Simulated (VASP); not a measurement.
Input of a VASP 6.6.1 run:

The input INCAR:

```
PREC = Accurate ; ENCUT = 420
EDIFF = 1E-6 ; ISMEAR = 0
SIGMA = 0.05 ; LREAL = False
LASPH = True ; NELM = 120
ALGO = Normal ; ISIF = 2
LWAVE = False ; LCHARG = False
GGA = PE ; NBANDS = 36
NELECT = 48.0 ; GGA_COMPAT = False
```

Contents of KPOINTS:

```
Automatic mesh
0
Gamma
  4 6 6
```

File POSCAR:

```
B6P6H
1.0
    0.0000000000      0.0000000000     -5.3056159552
    4.7996152817      2.7710591750      0.0000000000
    0.0000000001     -5.5421183499      0.0000000000
B P H
6 6 1
Direct
    0.4996208853      0.6666666667      0.6666666667
    0.4996208853      0.3333333333      1.0000000000
    0.4996208853      1.0000000000      0.3333333333
    0.9996208853      0.3333333333      0.3333333333
    0.9996208853      1.0000000000      0.6666666667
    0.9996208853      0.6666666667      0.0000000000
    0.1253791147      0.6666666667      0.6666666667
    0.1253791147      0.3333333333      1.0000000000
    0.1253791147      1.0000000000      0.3333333333
    0.6253791147      0.3333333333      0.3333333333
    0.6253791147      1.0000000000      0.6666666667
    0.6253791147      0.6666666667      0.0000000000
    1.8329542186      1.0833333333      0.8333333333
```

Potentials or basis: VASP PAW PBE potentials, release 64 (B, P, H).

Run with:

```sh
$ cat potpaw_PBE.64/B/POTCAR potpaw_PBE.64/P/POTCAR potpaw_PBE.64/H/POTCAR > POTCAR
$ mpirun -np 1 vasp_std > vasp.out
```

What does it give for the largest force?

5.935 eV/Å.

Forces in eV/Å, atoms in the order of the input:
```
B    0.026 -0.062 -0.216
B    0.166 -0.089  0.103
B    0.156  0.263 -0.369
B   -0.047 -0.014 -0.050
B   -1.092  0.893 -2.958
B   -0.102 -0.027  0.007
P   -0.152 -0.060 -0.116
P    0.814 -0.323 -0.945
P    0.193  0.144  0.293
P    0.053 -0.099  0.168
P   -1.654  1.832  5.398
P   -0.057  0.022  0.128
H    1.697 -2.478 -1.444
```

Caveat: the cell carries a net charge on a neutralising background, which shifts energy and pressure.

Run time: the PBE single point behind this (13 atoms in its input) needed 3.1 min (wall time) on one MPI rank of virtual AMD Turin. The host was shared, so the time is rough.
